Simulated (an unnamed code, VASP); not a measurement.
# One calculation of Ge, two programs

The input INCAR:

```
PREC = Accurate ; ENCUT = 600
EDIFF = 1E-6 ; ISMEAR = -1
SIGMA = 0.05 ; LREAL = False
LASPH = True ; NELM = 80
ALGO = Normal ; ISIF = 3
LWAVE = False ; LCHARG = False
GGA = PE ; IBRION = 2
NSW = 100 ; EDIFFG = -0.005
```

The input KPOINTS:

```
Automatic mesh
0
Gamma
  15 15 8
```

Contents of POSCAR:

```
Ge
1.0
    2.5202003676      0.0000000000      0.0000000000
   -1.2601001838      2.1825575410      0.0000000000
    0.0000000000      0.0000000000      4.0827245956
Ge
2
Direct
    0.3333333333      0.6666666667      0.2500000000
    0.6666666667      0.3333333333      0.7500000000
```

Input for the unnamed code:

```yaml
crystal:
  lattice:
    - [2.5202003676, 0.0, 0.0]
    - [-1.2601001838, 2.182557541, 0.0]
    - [0.0, 0.0, 4.0827245956]
  atoms:
    - { symbol: Ge, position: [0.3333333333, 0.6666666667, 0.25] }
    - { symbol: Ge, position: [0.6666666667, 0.3333333333, 0.75] }
kpoints:
  mp_grid: { grid: [15, 15, 8] }
scf:
  occupations: { method: fermi_dirac, width: 0.05 }
hamiltonian:
  xc: pbe
  pseudopotentials: { kind: paw }
output:
  forces: true
  stress: true
  write_density: true
  write_potential: true
  elf: true
  volumetric_format: npy
relax:
  f_tol: 0.005
  max_steps: 80
  cell: {}
```

Alike in both runs: task relaxation of cell and atoms; functional PBE; k mesh 15 × 15 × 8; occupations fermi-dirac, width 0.05 eV; no spin polarisation.

|  | VASP | unnamed code |
| --- | --- | --- |
| version | VASP 6.6.1 | unnamed code |
| potentials or method | VASP PAW PBE potentials, release 64 (Ge_d) | PAW with the unnamed code's default frozen-core files, scalar-relativistic |
| plane-wave cutoff (eV) | 600 | 420 |
| valence electrons in the cell | 28 | 28 |

The unnamed code gave:

```
relaxed volume (Å³/atom)                                     : 19.38
relaxed cell length with the largest relative difference (Å) : 5.053
```

Task: Which values does VASP return?

Result: Relaxed volume (Å³/atom): 19.27; relaxed cell length with the largest relative difference (Å): 5.040.

Noted on VASP's run: the volume moved by over 15 %.

Run times:

|  | unnamed code | VASP |
| --- | --- | --- |
| wall time | 68 s | not given |
| run on | 1 thread | 1 core |
| processor | Arm Neoverse N1 | Intel Xeon 8259CL |
| launch command | `dft run input.yaml --threads 1 --pin off --max-ram 2048MiB --backend cpu --events-out ev --progress --plain --runs-dir out` | `mpirun -np 1 vasp_std > vasp.out` |

Each time is that of a single run on a host shared with other jobs, which can slow it. The unnamed code's time covers its whole relaxation, of 12 steps. The unnamed code was a development build.
